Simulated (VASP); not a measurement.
# Be (Fm-3m) in VASP: single point with LDA

Aim: the single point of Be with LDA.

Everything below comes from runs of VASP 6.6.1. Logs are shortened: lines on timing, memory, paths and dates and some standing lists are left out, and cuts for length are marked.

## (1) The cell of the first run

It takes space group Fm-3m (No. 225, cubic). The conventional cell has a = 3.108 Å, b = 3.108 Å, c = 3.108 Å, α = 90.00°, β = 90.00°, γ = 90.00°. Within 2.9 Å of Be (site symmetry m-3m) lie 12 Be at 2.20 Å.

This isn't the form of Be at room conditions, which is hcp.

## (2) Single point, LDA, non-collinear spin, zero start, spin-orbit coupling

INCAR

```
SYSTEM = Be
  PREC = Accurate
  ENCUT = 600
  EDIFF = 1E-6
  ISMEAR = -1
  SIGMA = 0.1
  LREAL = .FALSE.
  LASPH = .TRUE.
  NELM = 200
  ALGO = Normal
  ISIF = 2
  LWAVE = .FALSE.
  LCHARG = .FALSE.
  MAGMOM = 0 0 0
  LORBIT = 11
  LSORBIT = .TRUE.
  GGA_COMPAT = .FALSE.
  LORBMOM = .TRUE.
  GGA = CA
  NBANDS = 13
```

KPOINTS

```
Automatic mesh
0
G
  17 17 17
  0 0 0
```

POSCAR

```
Be
1.0
    0.0000000000      1.5537504652      1.5537504652
    1.5537504652      0.0000000000      1.5537504652
    1.5537504652      1.5537504652      0.0000000000
Be
1
Direct
    0.0000000000      0.0000000000      0.0000000000
```

Potentials or basis: VASP PAW LDA potentials, release 64 (Be).

Command:

```console
$ cat potpaw_LDA.64/Be/POTCAR > POTCAR
$ mpirun -np 1 vasp_ncl > vasp.out
```

OUTCAR:

```text
SYSTEM = Be
   PREC = Accurate
   ENCUT = 600
   EDIFF = 1E-6
   ISMEAR = -1
   LREAL = .FALSE.
   LASPH = .TRUE.
   NELM = 200
   ISIF = 2
   LORBIT = 11
   LSORBIT = .TRUE.
   GGA = CA

 ion  position               nearest neighbor table
   1  0.000  0.000  0.000-

  LATTYP: Found a face centered cubic cell.
 ALAT       =     3.1075009304

  Lattice vectors:

 A1 = (   0.0000000000,   1.5537504652,   1.5537504652)
 A2 = (   1.5537504652,   0.0000000000,   1.5537504652)
 A3 = (   1.5537504652,   1.5537504652,   0.0000000000)

Analysis of symmetry for initial positions (statically):
=====================================================================
 Subroutine PRICEL returns:
 Original cell was already a primitive cell.

 Routine SETGRP: Setting up the symmetry group for a
 face centered cubic supercell.

 Subroutine GETGRP returns: Found 48 space group operations
 (whereof 48 operations were pure point group operations)
 out of a pool of 48 trial point group operations.

The static configuration has the point symmetry O_h .

Analysis of symmetry for dynamics (positions and initial velocities):
=====================================================================
 Subroutine PRICEL returns:
 Original cell was already a primitive cell.

 Routine SETGRP: Setting up the symmetry group for a
 face centered cubic supercell.

 Subroutine GETGRP returns: Found 48 space group operations
 (whereof 48 operations were pure point group operations)
 out of a pool of 48 trial point group operations.

The dynamic configuration has the point symmetry O_h .

Analysis of structural, dynamic, and magnetic symmetry:
=====================================================================
 Subroutine PRICEL returns:
 Original cell was already a primitive cell.

 Routine SETGRP: Setting up the symmetry group for a
 face centered cubic supercell.

 Subroutine GETGRP returns: Found 48 space group operations
 (whereof 48 operations were pure point group operations)
 out of a pool of 48 trial point group operations.

The overall configuration has the point symmetry O_h .

 Subroutine INISYM returns: Found 48 space group operations
 (whereof 48 operations are pure point group operations),
 and found     1 'primitive' translations

----------------------------------------------------------------------------------------

                                     Primitive cell

  volume of cell :       7.5019

  direct lattice vectors                    reciprocal lattice vectors
     0.000000000  1.553750465  1.553750465    -0.321801995  0.321801995  0.321801995
     1.553750465  0.000000000  1.553750465     0.321801995 -0.321801995  0.321801995
     1.553750465  1.553750465  0.000000000     0.321801995  0.321801995 -0.321801995

  length of vectors
     2.197334980  2.197334980  2.197334980     0.557377406  0.557377406  0.557377406

  position of ions in fractional coordinates (direct lattice)
     0.000000000  0.000000000  0.000000000

  ion indices of the primitive-cell ions
   primitive index   ion index
                 1           1

----------------------------------------------------------------------------------------

 KPOINTS: Automatic mesh

Automatic generation of k-mesh.
 Grid dimensions read from file:
 generate k-points for:   17   17   17

 Generating k-lattice:

  Cartesian coordinates                     Fractional coordinates (reciprocal lattice)
    -0.018929529  0.018929529  0.018929529     0.058823529  0.000000000  0.000000000
     0.018929529 -0.018929529  0.018929529     0.000000000  0.058823529  0.000000000
     0.018929529  0.018929529 -0.018929529     0.000000000  0.000000000  0.058823529

  Length of vectors
     0.032786906  0.032786906  0.032786906

  Shift w.r.t. Gamma in fractional coordinates (k-lattice)
     0.000000000  0.000000000  0.000000000

 Subroutine IBZKPT returns following result:
 ===========================================

 Found    165 irreducible k-points:

 Following reciprocal coordinates:
            Coordinates               Weight
  0.000000  0.000000  0.000000      1.000000
  0.058824  0.000000  0.000000      8.000000
  0.117647  0.000000  0.000000      8.000000
  0.176471  0.000000  0.000000      8.000000
  0.235294  0.000000  0.000000      8.000000
  0.294118  0.000000  0.000000      8.000000
[... 16 lines left out ...]
 -0.176471  0.058824  0.000000     24.000000
 -0.117647  0.058824  0.000000     24.000000
 [... further k-points ...]
   k-points           NKPTS =    165   k-points in BZ     NKDIM =    165   number of bands    NBANDS=     13
   number of dos      NEDOS =    301   number of ions     NIONS =      1
   total plane-waves  NPLWV =   5832
   dimension x,y,z NGX =    18 NGY =   18 NGZ =   18
   dimension x,y,z NGXF=    36 NGYF=   36 NGZF=   36
   ions per type =               1
   NGX,Y,Z   is equivalent  to a cutoff of  13.62, 13.62, 13.62 a.u.
   NGXF,Y,Z  is equivalent  to a cutoff of  27.24, 27.24, 27.24 a.u.
 SYSTEM =  Be
   PREC   = accura    normal or accurate (medium, high low for compatibility)
   ISTART =      0    job   : 0-new  1-cont  2-samecut
   ICHARG =      2    charge: 1-file 2-atom 10-const
   ISPIN  =      1    spin polarized calculation?
   LNONCOLLINEAR =      T non collinear calculations
   LSORBIT =      T    spin-orbit coupling
   LASPH  =      T    aspherical Exc in radial PAW
   ENCUT  =  600.0 eV  44.10 Ry    6.64 a.u.   4.39  4.39  4.39*2*pi/ulx,y,z
   NELM   =    200;   NELMIN=  2; NELMDL= -5     # of ELM steps
   EDIFF  = 0.1E-05   stopping-criterion for ELM
   LREAL  =      F    real-space projection
   EDIFFG = 0.1E-04   stopping-criterion for IOM
   NSW    =      0    number of steps for IOM
   IBRION =     -1    ionic relax: 0-MD 1-quasi-New 2-CG
   NFREE  =      0    steps in history (QN), initial steepest desc. (CG)
   ISIF   =      2    stress and relaxation
   ISYM   =      2    0-nonsym 1-usesym 2-fastsym
   POTIM  = 0.5000    time-step for ionic-motion
   TEBEG  =    0.0;   TEEND  =   0.0 temperature during run
   PSTRESS=    0.0 pullay stress
   NELECT =       2.0000    total number of electrons
   NUPDOWN=      -1.0000    fix difference up-down
   EMIN   =  10.00;   EMAX   =-10.00  energy-range for DOS
   EFERMI =   0.00;   METHOD = LEGACY
   ISMEAR =    -1;   SIGMA  =   0.10  broadening in eV -4-tet -1-fermi 0-gaus
   EFERMI_NEDOS =   21; number of points for ismear=-14 and -15
   IALGO  =     38    algorithm
   IMIX   =      4    mixing-type and parameters
     AMIX     =   0.40;   BMIX     =  1.00
     AMIX_MAG =   1.60;   BMIX_MAG =  1.00
  volume/ion in A,a.u.               =       7.50        50.63
  Fermi-wavevector in a.u.,A,eV,Ry     =   1.053643  1.991097 15.104697  1.110164
  Thomas-Fermi vector in A             =   2.188773
   LORBIT       =     11    0 simple, 1 ext, 2 COOP (PROOUT), +10 PAW based schemes
   GGA     = CA    functional components
   LHFCALC =     F    Hartree Fock is set to
   AEXX    =    0.0000 exact exchange contribution
   IVDW    =     0    specifies the selected vdW correction
   LEPSILON=     F    determine dielectric tensor
   LRPA    =     F    only Hartree local field effects (RPA)
  energy-cutoff  :      600.00
  volume of cell :        7.50
 maximum number of plane-waves:       530
 NGX is ok and might be reduce to    18

 number of electron       2.0000000 magnetization       0.0000000      0.0000000      0.0000000

 number of electron       2.0000000 magnetization       0.0000000     -0.0000000     -0.0000000

 number of electron       2.0000000 magnetization      -0.0000000      0.0000000      0.0000000

 Free energy of the ion-electron system (eV)
  ---------------------------------------------------
  ext. energy  EPLUGINS =         0.00000000
  ---------------------------------------------------
  free energy    TOTEN  =        -4.13401065 eV

  energy without entropy =       -4.13139128  energy(sigma->0) =       -4.13270096

 E-fermi :   7.6949     XC(G=0): -10.7996

 val. band max:        7.5157544020   @ k =  -0.3529   0.3529   0.0000
 cond. band min:       7.7402371039   @ k =  -0.2941   0.4706   0.2353
 fundamental gap:      0.2244827020
 Fermi energy:         7.6949462786

 k-point     1 :       0.0000    0.0000    0.0000
  band No.  band energies     occupation
      1      -4.2867      1.00000
      2      -4.2867      1.00000
      3      27.5706      0.00000
      4      27.5706      0.00000
      5      27.5763      0.00000
      6      27.5763      0.00000
      7      27.5763      0.00000
      8      27.5763      0.00000
      9      37.7795      0.00000
     10      37.7795      0.00000
     11      37.7795      0.00000
     12      37.7795      0.00000
     13      37.7795      0.00000

 k-point     2 :       0.0588    0.0000    0.0000
  band No.  band energies     occupation
      1      -4.1721      1.00000
      2      -4.1721      1.00000
      3      26.6610      0.00000
      4      26.6610      0.00000
      5      27.3754      0.00000
      6      27.3754      0.00000
      7      27.3791      0.00000
      8      27.3791      0.00000
      9      36.5235      0.00000
     10      36.5235      0.00000
     11      38.1632      0.00000
     12      38.1632      0.00000
     13      38.1633      0.00000
[... 321 lines left out ...]
 k-point    23 :      -0.1765    0.0588    0.0000
  band No.  band energies     occupation
      1      -2.9102      1.00000
      2      -2.9102      1.00000
      3      20.1295      0.00000
      4      20.1295      0.00000
      5      24.5274      0.00000
      6      24.5274      0.00000
      7      27.0058      0.00000
      8      27.0058      0.00000
      9      36.0435      0.00000
     10      36.0435      0.00000
     11      38.9251      0.00000
     12      38.9288      0.00000
     13      39.2792      0.00000

 k-point    24 :      -0.1176    0.0588    0.0000
  band No.  band energies     occupation
      1      -3.5600      1.00000
      2      -3.5600      1.00000
      3      23.2434      0.00000
      4      23.2434      0.00000
      5      25.2013      0.00000
      6      25.2013      0.00000
      7      27.4659      0.00000
      8      27.4659      0.00000
      9      35.4962      0.00000
     10      35.4962      0.00000
     11      38.8612      0.00000
     12      38.8612      0.00000
     13      40.4415      0.00000

 [... further k-points ...]

------------------------ aborting loop because EDIFF is reached ----------------------------------------

  FORCE on cell =-STRESS in cart. coord.  units (eV):
  Direction    XX          YY          ZZ          XY          YZ          ZX
  --------------------------------------------------------------------------------------
  -------------------------------------------------------------------------------------
  Total        0.0200441      0.0200441      0.0200441      0.0000000      0.0000000     -0.0000000
  in kB        4.2807788      4.2807788      4.2807788      0.0000000      0.0000000     -0.0000000
  external PRESSURE =       4.2807788 kB  Pullay stress =       0.0000000 kB

 VOLUME and BASIS-vectors are now :
 -----------------------------------------------------------------------------
  energy-cutoff  :      600.00
  volume of cell :        7.50
      direct lattice vectors                 reciprocal lattice vectors
     0.000000000  1.553750465  1.553750465    -0.321801995  0.321801995  0.321801995
     1.553750465  0.000000000  1.553750465     0.321801995 -0.321801995  0.321801995
     1.553750465  1.553750465  0.000000000     0.321801995  0.321801995 -0.321801995

 POSITION                                       TOTAL-FORCE (eV/Angst)
 -----------------------------------------------------------------------------------
      0.00000      0.00000      0.00000        -0.000000     -0.000000     -0.000000
 -----------------------------------------------------------------------------------
    total drift:                               -0.000000     -0.000000     -0.000000

  FREE ENERGIE OF THE ION-ELECTRON SYSTEM (eV)
  ---------------------------------------------------
  free  energy   TOTEN  =        -4.1340106470 eV

  energy  without entropy=       -4.1313912819  energy(sigma->0) =       -4.13270096

 orbital moment (x)

 # of ion     p       tot
 --------------------------------
  1        -0.000  -0.000
 --------------------------------
           -0.000  -0.000

 orbital moment (y)

 # of ion     p       tot
 --------------------------------
  1         0.000   0.000
 --------------------------------
            0.000   0.000

 orbital moment (z)

 # of ion     p       tot
 --------------------------------
  1         0.000   0.000
 --------------------------------
            0.000   0.000

 Spin-Orbit-Coupling matrix elements

 Ion:    1  E_soc:     -0.0000004
 l=   1
     0.0000000    -0.0000001    -0.0000001
    -0.0000001     0.0000000    -0.0000001
    -0.0000001    -0.0000001     0.0000000
 l=   2
     0.0000000     0.0000000     0.0000000     0.0000000     0.0000000
     0.0000000     0.0000000     0.0000000     0.0000000     0.0000000
     0.0000000     0.0000000     0.0000000     0.0000000     0.0000000
     0.0000000     0.0000000     0.0000000     0.0000000     0.0000000
     0.0000000     0.0000000     0.0000000     0.0000000     0.0000000
 l=   3
     0.0000000     0.0000000     0.0000000     0.0000000     0.0000000     0.0000000     0.0000000
     0.0000000     0.0000000     0.0000000     0.0000000     0.0000000     0.0000000     0.0000000
     0.0000000     0.0000000     0.0000000     0.0000000     0.0000000     0.0000000     0.0000000
     0.0000000     0.0000000     0.0000000     0.0000000     0.0000000     0.0000000     0.0000000
     0.0000000     0.0000000     0.0000000     0.0000000     0.0000000     0.0000000     0.0000000
     0.0000000     0.0000000     0.0000000     0.0000000     0.0000000     0.0000000     0.0000000
     0.0000000     0.0000000     0.0000000     0.0000000     0.0000000     0.0000000     0.0000000

 total charge

# of ion       s       p       d       tot
------------------------------------------
    1        0.400   0.826   0.000   1.227

 magnetization (x)

# of ion       s       p       d       tot
------------------------------------------
    1       -0.000   0.000   0.000  -0.000

 magnetization (y)

# of ion       s       p       d       tot
------------------------------------------
    1       -0.000   0.000   0.000  -0.000

 magnetization (z)

# of ion       s       p       d       tot
------------------------------------------
    1        0.000  -0.000   0.000  -0.000
```

Run time: 39 s. Hardware: 1 thread of Intel Xeon 8481C, shared host; peak memory 0.15 GiB.

What came out:

```yaml
Free_energy: -4.1340 eV
Pressure: 0.4 GPa
Net_moment: 0.00 μB per cell
Valence_electrons_inside_the_program's_atomic_spheres: Be 1.23
```

Moments on the atoms (μB; x, y, z):
```
Be  0.00 0.00 0.00
```
